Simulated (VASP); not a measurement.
Here is a VASP 6.6.1 calculation.

Contents of INCAR:

```
SYSTEM = CoW3
  PREC = Accurate
  ENCUT = 520
  EDIFF = 1E-6
  ISMEAR = 0
  SIGMA = 0.15
  LREAL = .FALSE.
  LASPH = .TRUE.
  NELM = 80
  ALGO = Fast
  ISIF = 2
  LWAVE = .FALSE.
  LCHARG = .FALSE.
  GGA = PS
  NBANDS = 34
```

File KPOINTS:

```
regular mesh
0
G
  12 12 12
  0 0 0
```

POSCAR

```
CoW3
1.0
    3.7617888524      0.0000000000      0.0000000000
    0.0000000000      3.7617888524      0.0000000000
    0.0000000000      0.0000000000      3.9547011012
Co W
1 3
Direct
    0.0000000000      0.0000000000      0.0000000000
    0.0000000000      0.5000000000      0.5000000000
    0.5000000000      0.0000000000      0.5000000000
    0.5000000000      0.5000000000      0.0000000000
```

Potentials or basis: VASP PAW PBE potentials, release 64 (Co, W_sv).

Command:

```bash
$ cat potpaw_PBE.64/Co/POTCAR potpaw_PBE.64/W_sv/POTCAR > POTCAR
$ mpirun -np 1 vasp_std > vasp.out
```

Q: Estimate the pressure.

A: 9.0 GPa.

Q: Predict the band gap on the k mesh.

A: Zero (an odd number of electrons rules out a gap without spin polarisation).

Stress tensor (GPa, compression positive):
```
9.99 0.00 0.00
0.00 9.99 0.00
0.00 0.00 7.14
```

Caveat: the cell differs from its parent crystal (strain -0.025 along x and y, +0.025 along z); the cell stands under pressure; the PAW data sets were made with another functional, which shifts forces and pressure a little; spin-orbit coupling is left out, which moves the levels of the heavy elements; the run has no spin polarisation. Spin polarisation is off, so any magnetic state and its effect on volume and gap are missing.

The PBEsol single point behind this (4 atoms in its input) took 2.9 min (wall time) on one MPI rank of Intel Xeon 6975P-C (Granite Rapids). The host was shared, so the time is rough.
